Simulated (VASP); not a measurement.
# Ba4Er (P31m) in VASP: single point with PBE

Aim: the single point of Ba4Er with PBE.

All numbers are computed with VASP 6.6.1; they aren't measurements. Logs are shortened: lines on timing, memory, paths and dates and some standing lists are left out, and cuts for length are marked.

### Step 1. The cell of the first run

It takes space group P31m (No. 157, trigonal). Conventional cell: a = 7.764 Å, b = 7.764 Å, c = 6.723 Å, α = 90.00°, β = 90.00°, γ = 120.00°. Within 5.4 Å of Ba (site symmetry m) lie 2 Er at 3.75 to 4.02 Å and 8 Ba at 3.89 to 5.33 Å. Ba (site symmetry 3m) has 2 Er at 3.35 to 3.37 Å within 4.4 Å. Er (site symmetry 3m) has 8 Ba at 3.35 to 4.02 Å within 4.4 Å.

The cell was generated, and may not be a known phase.

### Step 2. Single point, PBE

File INCAR:

```
  ALGO = Normal
  EDIFF = 1E-6
  ENCUT = 500
  GGA = PE
  GGA_COMPAT = False
  ISIF = 2
  ISMEAR = 0
  LASPH = True
  LCHARG = False
  LMAXMIX = 6
  LREAL = False
  LWAVE = False
  NBANDS = 32
  NELM = 200
  PREC = Accurate
  SIGMA = 0.2
```

File KPOINTS:

```
k-points
0
Gamma
  3 3 3
```

File POSCAR:

```
Ba4Er
1.0
    7.7641499355      0.0000000000      0.0000000000
   -3.8820749678      6.7239510830      0.0000000000
    0.0000000000      0.0000000000      6.7233281859
Ba Er
4 1
Direct
    0.4825273631      0.0000000000      0.4915716131
    0.0000000000      0.4825273631      0.4915716131
    0.5174726369      0.5174726369      0.4915716131
    0.0000000000      0.0000000000      0.0132610125
    0.0000000000      0.0000000000      0.5113738181
```

Potentials or basis: VASP PAW PBE potentials, release 64 (Ba_sv, Er_3), 4f in core.

Launch:

```console
$ cat potpaw_PBE.64/Ba_sv/POTCAR potpaw_PBE.64/Er_3/POTCAR > POTCAR
$ mpirun -np 1 vasp_std > vasp.out
```

OUTCAR:

```text
EDIFF = 1E-6
   ENCUT = 500
   GGA = PE
   ISIF = 2
   ISMEAR = 0
   LASPH = True
   LREAL = False
   NELM = 200
   PREC = Accurate

 ion  position               nearest neighbor table
   1  0.483  0.000  0.492-   5 3.75   2 3.89   2 3.89   3 3.89   3 3.89   5 4.02
   2  0.000  0.483  0.492-   5 3.75   3 3.89   3 3.89   1 3.89   1 3.89   5 4.02
   3  0.517  0.517  0.492-   5 3.75   2 3.89   2 3.89   1 3.89   1 3.89   5 4.02
   4  0.000  0.000  0.013-   5 3.35   5 3.37
   5  0.000  0.000  0.511-   4 3.35   4 3.37   1 3.75   3 3.75   2 3.75   1 4.02   3 4.02   2 4.02

  LATTYP: Found a hexagonal cell.
 ALAT       =     7.7641499355
 C/A-ratio  =     0.8659451765

  Lattice vectors:

 A1 = (   7.7641499355,   0.0000000000,   0.0000000000)
 A2 = (  -3.8820749678,   6.7239510830,   0.0000000000)
 A3 = (   0.0000000000,   0.0000000000,   6.7233281859)

Analysis of symmetry for initial positions (statically):
=====================================================================
 Subroutine PRICEL returns:
 Original cell was already a primitive cell.

 Routine SETGRP: Setting up the symmetry group for a
 hexagonal supercell.

 Subroutine GETGRP returns: Found  6 space group operations
 (whereof  6 operations were pure point group operations)
 out of a pool of 24 trial point group operations.

The static configuration has the point symmetry C_3v.

Analysis of symmetry for dynamics (positions and initial velocities):
=====================================================================
 Subroutine PRICEL returns:
 Original cell was already a primitive cell.

 Routine SETGRP: Setting up the symmetry group for a
 hexagonal supercell.

 Subroutine GETGRP returns: Found  6 space group operations
 (whereof  6 operations were pure point group operations)
 out of a pool of 24 trial point group operations.

The dynamic configuration has the point symmetry C_3v.

 Subroutine INISYM returns: Found  6 space group operations
 (whereof  6 operations are pure point group operations),
 and found     1 'primitive' translations

----------------------------------------------------------------------------------------

                                     Primitive cell

  volume of cell :     350.9965

  direct lattice vectors                    reciprocal lattice vectors
     7.764149935  0.000000000  0.000000000     0.128797101  0.074361041  0.000000000
    -3.882074968  6.723951083  0.000000000     0.000000000  0.148722081  0.000000000
     0.000000000  0.000000000  6.723328186     0.000000000  0.000000000  0.148735860

  length of vectors
     7.764149935  7.764149936  6.723328186     0.148722081  0.148722081  0.148735860

  position of ions in fractional coordinates (direct lattice)
     0.482527363  0.000000000  0.491571613
     0.000000000  0.482527363  0.491571613
     0.517472637  0.517472637  0.491571613
     0.000000000  0.000000000  0.013261013
     0.000000000  0.000000000  0.511373818

  ion indices of the primitive-cell ions
   primitive index   ion index
                 1           1
                 2           2
                 3           3
                 4           4
                 5           5

----------------------------------------------------------------------------------------

 KPOINTS: k-points

Automatic generation of k-mesh.
 Grid dimensions read from file:
 generate k-points for:    3    3    3

 Generating k-lattice:

  Cartesian coordinates                     Fractional coordinates (reciprocal lattice)
     0.042932367  0.024787014  0.000000000     0.333333333  0.000000000  0.000000000
     0.000000000  0.049574027  0.000000000     0.000000000  0.333333333  0.000000000
     0.000000000  0.000000000  0.049578620     0.000000000  0.000000000  0.333333333

  Length of vectors
     0.049574027  0.049574027  0.049578620

  Shift w.r.t. Gamma in fractional coordinates (k-lattice)
     0.000000000  0.000000000  0.000000000

 Subroutine IBZKPT returns following result:
 ===========================================

 Found      7 irreducible k-points:

 Following reciprocal coordinates:
            Coordinates               Weight
  0.000000  0.000000  0.000000      1.000000
  0.333333 -0.000000  0.000000      6.000000
  0.333333  0.333333  0.000000      2.000000
  0.000000  0.000000  0.333333      2.000000
  0.333333 -0.000000  0.333333     12.000000
  0.333333  0.333333  0.333333      2.000000
 -0.333333 -0.333333  0.333333      2.000000
   k-points           NKPTS =      7   k-points in BZ     NKDIM =      7   number of bands    NBANDS=     32
   number of dos      NEDOS =    301   number of ions     NIONS =      5
   total plane-waves  NPLWV = 180000
   dimension x,y,z NGX =    60 NGY =   60 NGZ =   50
   dimension x,y,z NGXF=   120 NGYF=  120 NGZF=  100
   ions per type =               4   1
   NGX,Y,Z   is equivalent  to a cutoff of  12.85, 12.85, 12.36 a.u.
   NGXF,Y,Z  is equivalent  to a cutoff of  25.69, 25.69, 24.73 a.u.
 SYSTEM =  unknown system
   PREC   = accura    normal or accurate (medium, high low for compatibility)
   ISTART =      0    job   : 0-new  1-cont  2-samecut
   ICHARG =      2    charge: 1-file 2-atom 10-const
   ISPIN  =      1    spin polarized calculation?
   LNONCOLLINEAR =      F non collinear calculations
   LSORBIT =      F    spin-orbit coupling
   LASPH  =      T    aspherical Exc in radial PAW
   ENCUT  =  500.0 eV  36.75 Ry    6.06 a.u.  14.16 14.16 12.26*2*pi/ulx,y,z
   NELM   =    200;   NELMIN=  2; NELMDL= -5     # of ELM steps
   EDIFF  = 0.1E-05   stopping-criterion for ELM
   LREAL  =      F    real-space projection
   EDIFFG = 0.1E-04   stopping-criterion for IOM
   NSW    =      0    number of steps for IOM
   IBRION =     -1    ionic relax: 0-MD 1-quasi-New 2-CG
   NFREE  =      0    steps in history (QN), initial steepest desc. (CG)
   ISIF   =      2    stress and relaxation
   ISYM   =      2    0-nonsym 1-usesym 2-fastsym
   POTIM  = 0.5000    time-step for ionic-motion
   TEBEG  =    0.0;   TEEND  =   0.0 temperature during run
   PSTRESS=    0.0 pullay stress
   NELECT =      49.0000    total number of electrons
   NUPDOWN=      -1.0000    fix difference up-down
   EMIN   =  10.00;   EMAX   =-10.00  energy-range for DOS
   EFERMI =   0.00;   METHOD = LEGACY
   ISMEAR =     0;   SIGMA  =   0.20  broadening in eV -4-tet -1-fermi 0-gaus
   EFERMI_NEDOS =   21; number of points for ismear=-14 and -15
   IALGO  =     38    algorithm
   IMIX   =      4    mixing-type and parameters
     AMIX     =   0.40;   BMIX     =  1.00
     AMIX_MAG =   1.60;   BMIX_MAG =  1.00
  volume/ion in A,a.u.               =      70.20       473.73
  Fermi-wavevector in a.u.,A,eV,Ry     =   0.849257  1.604864  9.813037  0.721238
  Thomas-Fermi vector in A             =   1.965050
   LORBIT       =      0    0 simple, 1 ext, 2 COOP (PROOUT), +10 PAW based schemes
   GGA     = PE    functional components
   LHFCALC =     F    Hartree Fock is set to
   AEXX    =    0.0000 exact exchange contribution
   IVDW    =     0    specifies the selected vdW correction
   LEPSILON=     F    determine dielectric tensor
   LRPA    =     F    only Hartree local field effects (RPA)
 non-spin polarized calculation
 Gauss-broadening in eV      SIGMA  =   0.20
  energy-cutoff  :      500.00
  volume of cell :      351.00
 maximum number of plane-waves:      8935
 NGX is ok and might be reduce to    60

 number of electron      49.0000004 magnetization

 Free energy of the ion-electron system (eV)
  ---------------------------------------------------
  ext. energy  EPLUGINS =         0.00000000
  ---------------------------------------------------
  free energy    TOTEN  =        -8.91580002 eV

  energy without entropy =       -8.63346181  energy(sigma->0) =       -8.77463092

 E-fermi :   0.8089     XC(G=0):  -6.7457

 val. band max:        0.7279757312   @ k =   0.3333  -0.0000   0.0000
 cond. band min:       0.8291706245   @ k =  -0.3333  -0.3333   0.3333
 fundamental gap:      0.1011948933
 Fermi energy:         0.8089139494

 k-point     1 :       0.0000    0.0000    0.0000
  band No.  band energies     occupation
      1     -28.0017      2.00000
      2     -27.8941      2.00000
      3     -27.8941      2.00000
      4     -27.8654      2.00000
      5     -24.5934      2.00000
      6     -24.5069      2.00000
[... 24 lines left out ...]
     31       2.4110      0.00000
     32       2.4130      0.00000

 k-point     2 :       0.3333   -0.0000    0.0000
  band No.  band energies     occupation
      1     -27.9796      2.00000
      2     -27.9174      2.00000
      3     -27.8943      2.00000
      4     -27.8654      2.00000
      5     -24.5934      2.00000
      6     -24.5064      2.00000
[... 24 lines left out ...]
     31       1.8421      0.00000
     32       1.9291      0.00000

 k-point     3 :       0.3333    0.3333    0.0000
  band No.  band energies     occupation
      1     -27.9489      2.00000
      2     -27.9489      2.00000
      3     -27.8943      2.00000
      4     -27.8654      2.00000
      5     -24.5934      2.00000
      6     -24.5056      2.00000
[... 24 lines left out ...]
     31       1.9070      0.00000
     32       1.9308      0.00000

 k-point     4 :       0.0000    0.0000    0.3333
  band No.  band energies     occupation
      1     -28.0016      2.00000
      2     -27.8941      2.00000
      3     -27.8941      2.00000
      4     -27.8715      2.00000
      5     -24.5784      2.00000
      6     -24.5068      2.00000
[... 24 lines left out ...]
     31       2.2235      0.00000
     32       2.3631      0.00000

 k-point     5 :       0.3333   -0.0000    0.3333
  band No.  band energies     occupation
      1     -27.9796      2.00000
      2     -27.9173      2.00000
      3     -27.8943      2.00000
      4     -27.8715      2.00000
      5     -24.5784      2.00000
      6     -24.5064      2.00000
[... 24 lines left out ...]
     31       2.2033      0.00000
     32       2.3418      0.00000

 k-point     6 :       0.3333    0.3333    0.3333
  band No.  band energies     occupation
      1     -27.9489      2.00000
      2     -27.9489      2.00000
      3     -27.8942      2.00000
      4     -27.8714      2.00000
      5     -24.5784      2.00000
      6     -24.5055      2.00000
[... 24 lines left out ...]
     31       1.9226      0.00000
     32       1.9670      0.00000

 k-point     7 :      -0.3333   -0.3333    0.3333
  band No.  band energies     occupation
      1     -27.9489      2.00000
      2     -27.9489      2.00000
      3     -27.8942      2.00000
      4     -27.8714      2.00000
      5     -24.5784      2.00000
      6     -24.5055      2.00000
[... 24 lines left out ...]
     31       1.9237      0.00000
     32       1.9709      0.00000

------------------------ aborting loop because EDIFF is reached ----------------------------------------

  FORCE on cell =-STRESS in cart. coord.  units (eV):
  Direction    XX          YY          ZZ          XY          YZ          ZX
  --------------------------------------------------------------------------------------
  -------------------------------------------------------------------------------------
  Total        1.8001190      1.8001190      0.6780055     -0.0000000      0.0000000      0.0000000
  in kB        8.2169194      8.2169194      3.0948602     -0.0000000      0.0000000      0.0000000
  external PRESSURE =       6.5095664 kB  Pullay stress =       0.0000000 kB

 VOLUME and BASIS-vectors are now :
 -----------------------------------------------------------------------------
  energy-cutoff  :      500.00
  volume of cell :      351.00
      direct lattice vectors                 reciprocal lattice vectors
     7.764149935  0.000000000  0.000000000     0.128797101  0.074361041  0.000000000
    -3.882074968  6.723951083  0.000000000     0.000000000  0.148722081  0.000000000
     0.000000000  0.000000000  6.723328186     0.000000000  0.000000000  0.148735860

 POSITION                                       TOTAL-FORCE (eV/Angst)
 -----------------------------------------------------------------------------------
      3.74641      0.00000      3.30500         0.014255     -0.000000      0.012517
     -1.87321      3.24449      3.30500        -0.007128      0.012346      0.012517
      2.00887      3.47946      3.30500        -0.007128     -0.012346      0.012517
      0.00000      0.00000      0.08916         0.000000     -0.000000     -0.046087
      0.00000      0.00000      3.43813         0.000000     -0.000000      0.008535
 -----------------------------------------------------------------------------------
    total drift:                               -0.000000     -0.000000      0.000840

  FREE ENERGIE OF THE ION-ELECTRON SYSTEM (eV)
  ---------------------------------------------------
  free  energy   TOTEN  =        -8.9158000245 eV

  energy  without entropy=       -8.6334618055  energy(sigma->0) =       -8.77463092
```

Run time: 83 s. Hardware: 1 thread of AMD EPYC 9R45 (Zen 5), shared host; peak memory 0.41 GiB.

What came out:

| Property | Result |
| --- | --- |
| Free energy | -8.9158 eV |
| Pressure | 0.7 GPa |
| Largest force | 0.046 eV/Å |
| Band gap on the k mesh | zero (an odd number of electrons rules out a gap without spin polarisation) |

Forces in eV/Å, atoms in the order of the input:
```
Ba   0.014  0.000  0.013
Ba  -0.007  0.012  0.013
Ba  -0.007 -0.012  0.013
Ba   0.000  0.000 -0.046
Er   0.000  0.000  0.009
```

Stress tensor (GPa, compression positive):
```
0.82 0.00 0.00
0.00 0.82 0.00
0.00 0.00 0.31
```

Caveat: spin-orbit coupling is left out, which moves the levels of the heavy elements; the 4f electrons are frozen in the core, so they carry no moment and show no levels. Spin polarisation is off, so any magnetic state and its effect on volume and gap are missing.

The gap in the log of VASP goes by the Fermi energy; the results here count the filled bands.